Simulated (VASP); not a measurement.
# SnSe2 in VASP: further runs

Aim: see how the results for SnSe2 move with the level of theory and the settings. Levels: PBE, r2SCAN. Tasks: single point.

Everything below comes from runs of VASP 6.6.1. Logs are shortened: lines on timing, memory, paths and dates and some standing lists are left out, and cuts for length are marked.

## (1) The cell of the first run

The cell holds a slab with vacuum, 3 atoms: a = 3.720 Å, b = 3.720 Å, c = 30.065 Å, α = 90.00°, β = 90.00°, γ = 120.00°.

## (2) Single point, PBE (strain -3.0%)

INCAR

```
  ALGO = Normal
  DIPOL = 0.5 0.5 0.299
  EDIFF = 1E-7
  ENCUT = 520
  GGA = PE
  IDIPOL = 3
  ISIF = 2
  ISMEAR = -1
  LASPH = T
  LCHARG = T
  LDIPOL = T
  LELF = T
  LREAL = F
  LVACPOTAV = T
  LVHAR = T
  LWAVE = F
  NBANDS = 20
  NELM = 100
  PREC = Accurate
  SIGMA = 0.02
```

KPOINTS

```
k-points
0
Gamma
  12 12 1
```

POSCAR

```
SnSe2
1.0
    3.7201367107      0.0000000000      0.0000000000
   -1.8600683554      3.2217328970      0.0000000000
    0.0000000000      0.0000000000     30.0650267632
Sn Se
1 2
Direct
    0.0000000000      0.0000000000      0.2993511388
    0.3333333333      0.6666666667      0.3528865954
    0.6666666667      0.3333333333      0.2458156822
```

Potentials or basis: VASP PAW PBE potentials, release 64 (Sn_d, Se).

Command:

```
cat potpaw_PBE.64/Sn_d/POTCAR potpaw_PBE.64/Se/POTCAR > POTCAR
mpirun -np 1 vasp_std > vasp.out
```

OUTCAR:

```text
EDIFF = 1E-7
   ENCUT = 520
   GGA = PE
   ISIF = 2
   ISMEAR = -1
   LASPH = T
   LREAL = F
   NELM = 100
   PREC = Accurate

 ion  position               nearest neighbor table
   1  0.000  0.000  0.299-   3 2.68   2 2.68   3 2.68   2 2.68   3 2.68   2 2.68
   2  0.333  0.667  0.353-   1 2.68   1 2.68   1 2.68
   3  0.667  0.333  0.246-   1 2.68   1 2.68   1 2.68

  LATTYP: Found a hexagonal cell.
 ALAT       =     3.7201367107
 C/A-ratio  =     8.0816994377

  Lattice vectors:

 A1 = (   3.7201367107,   0.0000000000,   0.0000000000)
 A2 = (  -1.8600683554,   3.2217328970,   0.0000000000)
 A3 = (   0.0000000000,   0.0000000000,  30.0650267632)

Analysis of symmetry for initial positions (statically):
=====================================================================
 Subroutine PRICEL returns:
 Original cell was already a primitive cell.

 Routine SETGRP: Setting up the symmetry group for a
 hexagonal supercell.

 Subroutine GETGRP returns: Found 12 space group operations
 (whereof  6 operations were pure point group operations)
 out of a pool of 24 trial point group operations.

The static configuration has the point symmetry C_3v.
 The point group associated with its full space group is D_3d.

Analysis of symmetry for dynamics (positions and initial velocities):
=====================================================================
 Subroutine PRICEL returns:
 Original cell was already a primitive cell.

 Routine SETGRP: Setting up the symmetry group for a
 hexagonal supercell.

 Subroutine GETGRP returns: Found 12 space group operations
 (whereof  6 operations were pure point group operations)
 out of a pool of 24 trial point group operations.

The dynamic configuration has the point symmetry C_3v.
 The point group associated with its full space group is D_3d.

 Subroutine INISYM returns: Found 12 space group operations
 (whereof  6 operations are pure point group operations),
 and found     1 'primitive' translations

----------------------------------------------------------------------------------------

                                     Primitive cell

  volume of cell :     360.3380

  direct lattice vectors                    reciprocal lattice vectors
     3.720136711  0.000000000  0.000000000     0.268807326  0.155195982  0.000000000
    -1.860068355  3.221732897  0.000000000     0.000000000  0.310391964  0.000000000
[... 86 lines left out ...]
   NFREE  =      0    steps in history (QN), initial steepest desc. (CG)
   ISIF   =      2    stress and relaxation
   ISYM   =      2    0-nonsym 1-usesym 2-fastsym
   POTIM  = 0.5000    time-step for ionic-motion
   TEBEG  =    0.0;   TEEND  =   0.0 temperature during run
   PSTRESS=    0.0 pullay stress
   NELECT =      26.0000    total number of electrons
   NUPDOWN=      -1.0000    fix difference up-down
   EMIN   =  10.00;   EMAX   =-10.00  energy-range for DOS
   EFERMI =   0.00;   METHOD = LEGACY
   ISMEAR =    -1;   SIGMA  =   0.02  broadening in eV -4-tet -1-fermi 0-gaus
   EFERMI_NEDOS =   21; number of points for ismear=-14 and -15
   IALGO  =     38    algorithm
   IMIX   =      4    mixing-type and parameters
     AMIX     =   0.40;   BMIX     =  1.00
     AMIX_MAG =   1.60;   BMIX_MAG =  1.00
  volume/ion in A,a.u.               =     120.11       810.56
  Fermi-wavevector in a.u.,A,eV,Ry     =   0.681547  1.287937  6.319996  0.464507
  Thomas-Fermi vector in A             =   1.760362
   LORBIT       =      0    0 simple, 1 ext, 2 COOP (PROOUT), +10 PAW based schemes
   GGA     = PE    functional components
   LHFCALC =     F    Hartree Fock is set to
   AEXX    =    0.0000 exact exchange contribution
   IVDW    =     0    specifies the selected vdW correction
   LEPSILON=     F    determine dielectric tensor
   LRPA    =     F    only Hartree local field effects (RPA)
 non-spin polarized calculation
  energy-cutoff  :      520.00
  volume of cell :      360.34
 maximum number of plane-waves:      9739
 NGX is ok and might be reduce to    28
   NGX = 13   NGY = 13   NGZ =111

 dipolmoment           0.000000      0.000000     -0.000007 electrons x Angstroem

 number of electron      25.9999997 magnetization

 dipolmoment           0.000000      0.000000      0.000001 electrons x Angstroem

 Free energy of the ion-electron system (eV)
  ---------------------------------------------------
  ext. energy  EPLUGINS =         0.00000000
  ---------------------------------------------------
  free energy    TOTEN  =       -11.75337507 eV

  energy without entropy =      -11.75337507  energy(sigma->0) =      -11.75337507

 E-fermi :  -3.2337     XC(G=0):  -2.3482

 val. band max:       -3.5966819842   @ k =   0.0833   0.0000   0.0000
 cond. band min:      -2.8891231102   @ k =   0.5000   0.0000   0.0000
 fundamental gap:      0.7075588740
 Fermi energy:        -3.2336753208

 k-point     1 :       0.0000    0.0000    0.0000
  band No.  band energies     occupation
      1     -24.9235      2.00000
      2     -24.9235      2.00000
      3     -24.8692      2.00000
      4     -24.8570      2.00000
      5     -24.8570      2.00000
      6     -17.5972      2.00000
[... 426 lines left out ...]
     19       5.2268      0.00000
     20       5.2285      0.00000

------------------------ aborting loop because EDIFF is reached ----------------------------------------

 vacuum level on the upper side and lower side of the slab       (xc-potential included)        -0.087        -0.088

  FORCE on cell =-STRESS in cart. coord.  units (eV):
  Direction    XX          YY          ZZ          XY          YZ          ZX
  --------------------------------------------------------------------------------------
  -------------------------------------------------------------------------------------
  Total        3.0131357      3.0131357      1.1553516     -0.0000000      0.0000000     -0.0000000
  in kB       13.3973605     13.3973605      5.1370612     -0.0000000      0.0000000     -0.0000000
  external PRESSURE =      10.6439274 kB  Pullay stress =       0.0000000 kB

 VOLUME and BASIS-vectors are now :
 -----------------------------------------------------------------------------
  energy-cutoff  :      520.00
  volume of cell :      360.34
      direct lattice vectors                 reciprocal lattice vectors
     3.720136711  0.000000000  0.000000000     0.268807326  0.155195982  0.000000000
    -1.860068355  3.221732897  0.000000000     0.000000000  0.310391964  0.000000000
     0.000000000  0.000000000 30.065026763     0.000000000  0.000000000  0.033261238

 POSITION                                       TOTAL-FORCE (eV/Angst)
 -----------------------------------------------------------------------------------
      0.00000      0.00000      9.00000         0.000000      0.000000     -0.000000
     -0.00000      2.14782     10.60954         0.000000     -0.000000      0.362568
      1.86007      1.07391      7.39046        -0.000000      0.000000     -0.362568
 -----------------------------------------------------------------------------------
    total drift:                                0.000000      0.000000      0.000052

  FREE ENERGIE OF THE ION-ELECTRON SYSTEM (eV)
  ---------------------------------------------------
  free  energy   TOTEN  =       -11.7533750672 eV

  energy  without entropy=      -11.7533750662  energy(sigma->0) =      -11.75337507

 vacuum level on the upper side and lower side of the slab         2.134         2.134
```

stdout:

```text
POSCAR found type information on POSCAR SnSe
 POSCAR found :  2 types and       3 ions
 scaLAPACK will be used
 LDA part: xc-table for (Slater+PW92), standard interpolation
 POSCAR, INCAR and KPOINTS ok, starting setup
 FFT: planning ... GRIDC
 FFT: planning ... GRID_SOFT
 FFT: planning ... GRID
 WAVECAR not read
 entering main loop
```

It took 2.6 min on 1 thread of Intel Xeon 6975P-C (Granite Rapids), shared host; peak memory 0.48 GiB.

Results:

- Free energy: -11.7534 eV
- Largest force: 0.363 eV/Å
- Band gap on the k mesh: 0.71 eV (least direct gap 1.15 eV)
- Ionisation potential of the upper face: 5.73 eV

Forces in eV/Å, atoms in the order of the input:
```
Sn   0.000  0.000  0.000
Se   0.000  0.000  0.363
Se   0.000  0.000 -0.363
```

Levels at points of the mesh, in eV from the valence-band top:
| k point | band 9 | band 10 | band 11 | band 12 | band 13 | band 14 | band 15 | band 16 | band 17 | band 18 |
| --- | --- | --- | --- | --- | --- | --- | --- | --- | --- | --- |
| (0.00, 0.00, 0.00) | -1.58 | -0.46 | -0.46 | -0.05 | -0.05 | 1.81 | 3.28 | 4.76 | 4.76 | 5.36 |
| (0.50, 0.00, 0.00) | -4.85 | -2.69 | -2.34 | -1.04 | -0.44 | 0.71 | 4.03 | 5.06 | 5.33 | 5.76 |

Caveat: the cell differs from its parent crystal (strain -3.0%); spin-orbit coupling is left out, which moves the levels of the heavy elements.

## (3) Single point, PBE

This run uses another cell than the first one.

INCAR

```
PREC = Accurate ; ENCUT = 520
EDIFF = 1E-6 ; ISMEAR = -1
SIGMA = 0.02 ; LREAL = False
LASPH = True ; NELM = 60
ALGO = Normal ; ISIF = 2
LWAVE = False ; LCHARG = False
LDIPOL = True ; IDIPOL = 3
DIPOL = 0.5 0.5 0.299 ; GGA = PE
NBANDS = 20
```

KPOINTS

```
regular mesh
0
Gamma
  12 12 1
```

POSCAR

```
SnSe2
1.0
    3.8351924853      0.0000000000      0.0000000000
   -1.9175962427      3.3213741206      0.0000000000
    0.0000000000      0.0000000000     30.0650267632
Sn Se
1 2
Direct
    0.0000000000      0.0000000000      0.2993511388
    0.3333333333      0.6666666667      0.3516920290
    0.6666666667      0.3333333333      0.2470102487
```

Potentials or basis: VASP PAW PBE potentials, release 64 (Sn_d, Se).

Command:

```
cat potpaw_PBE.64/Sn_d/POTCAR potpaw_PBE.64/Se/POTCAR > POTCAR
mpirun -np 1 vasp_std > vasp.out
```

OUTCAR:

```text
PREC = Accurate
   ENCUT = 520
   EDIFF = 1E-6
   ISMEAR = -1
   LREAL = False
   LASPH = True
   NELM = 60
   ISIF = 2
   GGA = PE

 ion  position               nearest neighbor table
   1  0.000  0.000  0.299-   3 2.72   3 2.72   3 2.72   2 2.72   2 2.72   2 2.72
   2  0.333  0.667  0.352-   1 2.72   1 2.72   1 2.72
   3  0.667  0.333  0.247-   1 2.72   1 2.72   1 2.72

  LATTYP: Found a hexagonal cell.
 ALAT       =     3.8351924853
 C/A-ratio  =     7.8392484545

  Lattice vectors:

 A1 = (   3.8351924853,   0.0000000000,   0.0000000000)
 A2 = (  -1.9175962427,   3.3213741206,   0.0000000000)
 A3 = (   0.0000000000,   0.0000000000,  30.0650267632)

Analysis of symmetry for initial positions (statically):
=====================================================================
 Subroutine PRICEL returns:
 Original cell was already a primitive cell.

 Routine SETGRP: Setting up the symmetry group for a
 hexagonal supercell.

 Subroutine GETGRP returns: Found 12 space group operations
 (whereof  6 operations were pure point group operations)
 out of a pool of 24 trial point group operations.

[... 165 lines left out ...]

 val. band max:       -4.0149409762   @ k =   0.1667   0.0000   0.0000
 cond. band min:      -3.1653451377   @ k =   0.5000  -0.0000   0.0000
 fundamental gap:      0.8495958384
 Fermi energy:        -3.5930812520

 k-point     1 :       0.0000    0.0000    0.0000
  band No.  band energies     occupation
      1     -25.1343      2.00000
      2     -25.1343      2.00000
      3     -25.0972      2.00000
      4     -25.0867      2.00000
      5     -25.0867      2.00000
      6     -17.5220      2.00000
[... 426 lines left out ...]
     19       4.6959      0.00000
     20       4.6977      0.00000

------------------------ aborting loop because EDIFF is reached ----------------------------------------

 vacuum level on the upper side and lower side of the slab       (xc-potential included)        -0.006        -0.006

  FORCE on cell =-STRESS in cart. coord.  units (eV):
  Direction    XX          YY          ZZ          XY          YZ          ZX
  --------------------------------------------------------------------------------------
  -------------------------------------------------------------------------------------
  Total        0.9425815      0.9425815      0.9995538     -0.0000000      0.0000000      0.0000000
  in kB        3.9433281      3.9433281      4.1816741     -0.0000000      0.0000000      0.0000000
  external PRESSURE =       4.0227768 kB  Pullay stress =       0.0000000 kB

 VOLUME and BASIS-vectors are now :
 -----------------------------------------------------------------------------
  energy-cutoff  :      520.00
  volume of cell :      382.97
      direct lattice vectors                 reciprocal lattice vectors
     3.835192485  0.000000000  0.000000000     0.260743106  0.150540102  0.000000000
    -1.917596243  3.321374121  0.000000000     0.000000000  0.301080205  0.000000000
     0.000000000  0.000000000 30.065026763     0.000000000  0.000000000  0.033261238

 POSITION                                       TOTAL-FORCE (eV/Angst)
 -----------------------------------------------------------------------------------
      0.00000      0.00000      9.00000        -0.000000      0.000000      0.000000
     -0.00000      2.21425     10.57363         0.000000      0.000000      0.321285
      1.91760      1.10712      7.42637        -0.000000     -0.000000     -0.321285
 -----------------------------------------------------------------------------------
    total drift:                                0.000000      0.000000      0.000103

  FREE ENERGIE OF THE ION-ELECTRON SYSTEM (eV)
  ---------------------------------------------------
  free  energy   TOTEN  =       -11.8484534268 eV

  energy  without entropy=      -11.8484534268  energy(sigma->0) =      -11.84845343

 vacuum level on the upper side and lower side of the slab         2.027         2.027
```

Wall time 2.5 min (1 thread of Intel Xeon 6975P-C (Granite Rapids), shared host); peak memory 0.54 GiB.

Results:

```yaml
Free_energy: -11.8485 eV
Largest_force: 0.321 eV/Å
Band_gap_on_the_k_mesh: 0.85 eV (least direct gap 1.16 eV)
```

Forces on the atoms (eV/Å):
```
Sn   0.000  0.000  0.000
Se   0.000  0.000  0.321
Se   0.000  0.000 -0.321
```

Levels at points of the mesh, in eV from the valence-band top:
| k point | band 11 | band 12 | band 13 | band 14 | band 15 | band 16 |
| --- | --- | --- | --- | --- | --- | --- |
| (0.00, 0.00, 0.00) | -0.48 | -0.08 | -0.08 | 1.63 | 3.09 | 4.63 |
| (0.50, 0.00, 0.00) | -2.24 | -0.66 | -0.31 | 0.85 | 4.14 | 5.53 |

Caveat: spin-orbit coupling is left out, which moves the levels of the heavy elements.

## (4) Single point, PBE (strain +2.5%)

INCAR

```
ALGO     = Normal         # electronic algorithm
DIPOL    = 0.5 0.5 0.299
EDIFF    = 1E-6           # SCF threshold, eV
ENCUT    = 520            # plane-wave cutoff, eV
GGA      = PE             # functional
IDIPOL   = 3            
ISIF     = 2              # what is computed and relaxed
ISMEAR   = -1             # smearing method
LASPH    = True           # aspherical terms in the spheres
LCHARG   = False          # write CHGCAR
LDIPOL   = True         
LREAL    = False          # projectors in reciprocal space
LWAVE    = False          # write WAVECAR
NBANDS   = 20             # bands
NELM     = 60             # most SCF steps
PREC     = Accurate       # precision mode
SIGMA    = 0.02           # smearing width, eV
```

KPOINTS

```
k-points
0
Gamma
  12 12 1
```

POSCAR

```
SnSe2
1.0
    3.9310722974      0.0000000000      0.0000000000
   -1.9655361487      3.4044084736      0.0000000000
    0.0000000000      0.0000000000     30.0650267632
Sn Se
1 2
Direct
    0.0000000000      0.0000000000      0.2993511388
    0.3333333333      0.6666666667      0.3506577652
    0.6666666667      0.3333333333      0.2480445125
```

Command:

```
cat potpaw_PBE.64/Sn_d/POTCAR potpaw_PBE.64/Se/POTCAR > POTCAR
mpirun -np 1 vasp_std > vasp.out
```

Run time: 2.5 min. Hardware: 1 thread of Intel Xeon 6975P-C (Granite Rapids), shared host; peak memory 0.55 GiB.

It converged, with:

```
Free energy            : -11.8397 eV
Largest force          : 0.292 eV/Å
Band gap on the k mesh : 0.92 eV (least direct gap 1.16 eV)
```

Forces in eV/Å, atoms in the order of the input:
```
Sn   0.000  0.000  0.000
Se   0.000  0.000  0.292
Se   0.000  0.000 -0.292
```

Levels at points of the mesh, in eV from the valence-band top:
```tsv
k point	band 10	band 11	band 12	band 13	band 14	band 15	band 16	band 17
(0.00, 0.00, 0.00)	-0.52	-0.52	-0.13	-0.13	1.42	2.93	4.52	4.52
(0.50, 0.00, 0.00)	-2.20	-1.93	-0.41	-0.24	0.92	4.17	5.86	5.92
```

Caveat: the cell differs from its parent crystal (strain +2.5%); spin-orbit coupling is left out, which moves the levels of the heavy elements.

[end of part 1 of 2]
